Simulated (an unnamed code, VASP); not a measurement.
**Two plane-wave programs on BH3**

```
B H
1.0
     4.40430    0.00000    0.00000
     0.00000    6.50070    0.00000
    -2.87322    0.00000    5.54417
B H
4 12
Direct
  0.64155 0.54097 0.64500
  0.35845 0.04097 0.85500
  0.35845 0.45903 0.35500
  0.64155 0.95903 0.14500
  0.59541 0.49018 0.81166
  0.40459 0.99018 0.68834
  0.40459 0.50982 0.18834
  0.59541 0.00982 0.31166
  0.35804 0.62389 0.47780
  0.64196 0.12389 0.02220
  0.64196 0.37611 0.52220
  0.35804 0.87611 0.97780
  0.87806 0.64754 0.67317
  0.12194 0.14754 0.82683
  0.12194 0.35246 0.32683
  0.87806 0.85246 0.17317
```

Alike in both runs: task electric field gradients; functional r2SCAN; k mesh 7 × 5 × 5; occupations fermi-dirac, width 0.02 eV; no spin polarisation.

|  | VASP | unnamed code |
| --- | --- | --- |
| version | VASP 6.6.1 | unnamed code |
| potentials or method | VASP PAW PBE potentials, release 64 (B, H) | plane-wave PAW, scalar-relativistic |
| plane-wave cutoff (eV) | 520 | 500 |
| valence electrons in the cell | 24 | 24 |

The unnamed code gave:

- gap on the k mesh at the Fermi level (eV): 5.90
- pressure (GPa): -0.7
- traceless stress, the component that is largest in VASP (GPa): 0.19
- rms of the force components (eV/Å): 0.074
- size of Vzz on the site where it differs most (V/Å²): 28.4

Task: What did VASP give for the same quantities?

Result: gap on the k mesh at the Fermi level (eV): 5.93; pressure (GPa): -0.8; traceless stress, the component that is largest in VASP (GPa): 0.21; rms of the force components (eV/Å): 0.072; size of Vzz on the site where it differs most (V/Å²): 32.8.

VASP's potentials were made for PBE, not for r2SCAN. Atom by atom the forces differ by 0.010 eV/Å (rms over components). With one functional, cell and mesh, what is left measures potentials, basis and numerics.

How long it took:

|  | VASP | unnamed code |
| --- | --- | --- |
| wall time | not given | 30 s |
| run on | 1 core | 1 thread |
| processor | AMD EPYC 9R45 (Zen 5) | Arm Neoverse V2 |
| launch command | `mpirun -np 1 vasp_std > vasp.out` | `dft run input.yaml --threads 1 --pin off --max-ram 2560MiB --backend cpu --events-out ev --progress --plain --runs-dir out` |

Each time is that of a single run on a host shared with other jobs, which can slow it. A run may also have computed things that aren't shown. The unnamed code was a development build.
